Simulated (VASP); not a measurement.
Here is a VASP 6.6.1 calculation.

INCAR

```
SYSTEM = Al17O24
  PREC = Accurate
  ENCUT = 520
  EDIFF = 1E-6
  ISMEAR = -1
  SIGMA = 0.01
  LREAL = Auto
  LASPH = .True.
  NELM = 120
  ALGO = Normal
  ISIF = 2
  LWAVE = .False.
  LCHARG = .False.
  GGA = PE
  NELECT = 194.0
  NBANDS = 124
  GGA_COMPAT = .False.
```

The input KPOINTS:

```
regular mesh
0
Gamma
  1 1 1
  0 0 0
```

Contents of POSCAR:

```
Al17O24
1.0
    2.4039417600      1.3879164200      4.3742070900
   -4.8078835200      2.7758328500      8.7484141900
    0.0000000000     -5.5516656900      8.7484141900
Al O
17 24
Direct
    0.5604261552      0.2962178331      0.3917539305
    0.8426527496      0.4374180708      0.4138545377
    0.1520525465      0.0677685857      0.0835969812
    0.4193809191      0.1532479524      0.1885434792
    0.6272035603      0.3312349028      0.8086390815
    0.8397425725      0.4394035814      0.8850240045
    0.1252498292      0.0713815743      0.5834228490
    0.3187559732      0.1584368240      0.7100917112
    0.6627903749      0.8183081899      0.3226538663
    0.8546493102      0.9245698546      0.4306578096
    0.1733952907      0.5940217080      0.0532575551
    0.3548797949      0.6785173445      0.1785361879
    0.6514396856      0.8184218790      0.8224357207
    0.8411945144      0.9296998571      0.9278057020
    0.1482881057      0.5801115934      0.5650470489
    0.3476835239      0.6826215587      0.6638814771
    0.8977964912      0.3833727397      0.1308528246
    0.4549359945      0.0192547583      0.3891657474
    0.9889718685      0.1150507852      0.2735352107
    0.1569270410      0.3713162891      0.2042204328
    0.7724953509      0.2149935266      0.0248905614
    0.1789797224      0.2778873122      0.4898639034
    0.5877505080      0.5259705191      0.0468772510
    0.4402965897      0.0182218139      0.8918014615
    0.9203282797      0.1275643601      0.7847072060
    0.0512904071      0.3736159880      0.7122216199
    0.7118668233      0.2053130822      0.5555888310
    0.2162322601      0.3039715404      0.9591473603
    0.5483742253      0.4800512930      0.6121355157
    0.4402596756      0.5314932462      0.3783759978
    0.9682152132      0.6270072832      0.2651527107
    0.0557925207      0.8708259992      0.2281116770
    0.7576536288      0.7123702527      0.0363614584
    0.2583555727      0.7890773007      0.4593193784
    0.5683467811      0.9774451776      0.1217436893
    0.4311131777      0.5280217294      0.8625438540
    0.9465433331      0.6365911390      0.7527197895
    0.0455881804      0.8699924433      0.7279673188
    0.7524877093      0.7147620391      0.5283720525
    0.2359811939      0.8009276911      0.9584672180
    0.5403224415      0.9778994565      0.6271827265
```

Potentials or basis: VASP PAW PBE potentials, release 64 (Al, O).

Command:

```sh
$ cat potpaw_PBE.64/Al/POTCAR potpaw_PBE.64/O/POTCAR > POTCAR
$ mpirun -np 1 vasp_gam > vasp.out
```

Q: Estimate the largest force.

A: 0.059 eV/Å.

Forces on the atoms (eV/Å):
```
Al  -0.034  0.031  0.026
Al   0.019  0.023  0.012
Al   0.012  0.005 -0.019
Al  -0.001 -0.001  0.002
Al   0.006  0.003 -0.014
Al   0.012  0.007 -0.003
Al  -0.013  0.003 -0.013
Al  -0.006  0.025 -0.013
Al  -0.005  0.000  0.004
Al  -0.013 -0.007  0.021
Al   0.002  0.017  0.007
Al  -0.004  0.013 -0.004
Al  -0.004 -0.009 -0.008
Al  -0.008  0.006  0.015
Al  -0.006 -0.008 -0.001
Al  -0.007  0.008  0.016
Al   0.047  0.015  0.003
O   -0.014  0.001 -0.003
O   -0.002  0.006 -0.011
O   -0.002 -0.023  0.039
O   -0.006  0.003  0.004
O    0.004 -0.052 -0.013
O   -0.059 -0.001 -0.007
O   -0.005 -0.004  0.007
O    0.002 -0.005 -0.002
O    0.013  0.010 -0.005
O    0.022  0.003  0.005
O    0.011 -0.003 -0.003
O    0.004 -0.007 -0.001
O    0.015  0.008 -0.017
O    0.000 -0.010 -0.008
O   -0.001  0.001  0.001
O    0.009 -0.008 -0.010
O   -0.003  0.006 -0.002
O    0.002 -0.006 -0.007
O   -0.014 -0.016  0.000
O   -0.005 -0.010  0.010
O    0.006 -0.011 -0.003
O    0.013 -0.010 -0.008
O    0.005 -0.003  0.010
O    0.010 -0.001 -0.007
```

Caveat: the k points lie up to 1.22 Å⁻¹ apart, too coarse for converged energies, forces and pressures; the cell carries a net charge on a neutralising background, which shifts energy and pressure.

Time and hardware: the PBE single point behind this (41 atoms in its input) took 3.8 min on one MPI rank of Intel Xeon 8481C. The host was shared, so the time is rough.
